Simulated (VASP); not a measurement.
The system is Si.

```
CELL_PARAMETERS angstrom
0.00000 2.72185 2.72185
2.72185 0.00000 2.72185
2.72185 2.72185 0.00000
ATOMIC_POSITIONS crystal
Si 0.50000 0.50000 0.50000
Si 0.75000 0.75000 0.75000
```

Base run:

- Program: VASP 6.6.1
- Functional: PBEsol
- Potentials or basis: VASP PAW PBE potentials, release 64 (Si)
- Cutoff: 500 eV
- k mesh: 8 × 8 × 8
- Occupations: methfessel-paxton, width 0.05 eV
- Spin: collinear spin
- Starting moments: [0.5, -0.5] μB

Its results: band gap on the k mesh 0.51 eV (least direct gap 2.51 eV); pressure -0.4 GPa; net moment 0.00 μB per cell.

The run is repeated on the same cell with these changes: functional from PBEsol to LDA; potentials or basis from VASP PAW PBE potentials, release 64 (Si) to VASP PAW LDA potentials, release 64 (Si). What comes out?

Band gap on the k mesh 0.53 eV (least direct gap 2.52 eV); pressure -2.1 GPa; net moment 0.00 μB per cell.

Caveats: the PAW data sets were made with another functional, which shifts forces and pressure a little (at least some runs).

A k mesh can miss the band edges.

Wall-clock times with 2 atoms in the input: PBEsol single point, 19 s on one MPI rank of AMD EPYC 9R45 (Zen 5); LDA single point, 30 s on one MPI rank of AMD EPYC 7R13 (Zen 3). Launch command: `mpirun -np 1 vasp_std > vasp.out`. The times give a sense of scale, and aren't a controlled comparison. The hosts were shared, so the times are rough.
